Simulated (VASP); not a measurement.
Set up this calculation in VASP 6.6.1, as the native input.

```yaml
Task: single point
Functional: PBEsol
Potentials_or_basis: VASP PAW PBE potentials, release 64 (Si, Mo_sv)
Cutoff: 520 eV
k_mesh: 15 × 15 × 15
Occupations: fermi-dirac, width 0.1 eV
Spin: no spin polarisation
Dipole_correction: no
Further_INCAR_settings: ALGO = Normal; EDIFF = 1e-06; NBANDS = 18
```

The structure of Si2Mo lies in POSCAR:

```
Si2Mo
1.0
   -1.6262341709      1.6262341709      3.9949458805
    1.6262341709     -1.6262341709      3.9949458805
    1.6262341709      1.6262341709     -3.9949458805
Si Mo
2 1
Direct
    0.3330000000      0.3330000000      0.0000000000
    0.6670000000      0.6670000000      0.0000000000
    0.0000000000      0.0000000000      0.0000000000
```

One way to write it, as run:

INCAR

```
SYSTEM = Si2Mo
ALGO     = Normal         ! electronic algorithm
EDIFF    = 1E-6           ! SCF threshold, eV
ENCUT    = 520            ! plane-wave cutoff, eV
GGA      = PS             ! functional
ISIF     = 2              ! what is computed and relaxed
ISMEAR   = -1             ! smearing method
LASPH    = .TRUE.         ! aspherical terms in the spheres
LCHARG   = .FALSE.        ! write CHGCAR
LREAL    = .FALSE.        ! projectors in reciprocal space
LWAVE    = .FALSE.        ! write WAVECAR
NBANDS   = 18             ! bands
NELM     = 80             ! most SCF steps
PREC     = Accurate       ! precision mode
SIGMA    = 0.1            ! smearing width, eV
```

KPOINTS

```
k-points
0
G
  15 15 15
  0 0 0
```

Potentials or basis: VASP PAW PBE potentials, release 64 (Si, Mo_sv).

The run is started by

```bash
$ cat potpaw_PBE.64/Si/POTCAR potpaw_PBE.64/Mo_sv/POTCAR > POTCAR
$ mpirun -np 1 vasp_std > vasp.out
```

Results of the run:

The pressure is -11.6 GPa. The largest force is 0.386 eV/Å and the band gap on the k mesh is zero (bands 11 and 12 overlap by 0.95 eV).

Caveat: the cell stands under tension; the PAW data sets were made with another functional, which shifts forces and pressure a little.

Wall time 2.3 min on 1 thread of Intel(R) Xeon(R) 6975P-C (Granite Rapids) (shared host), peak memory 0.35 GiB.
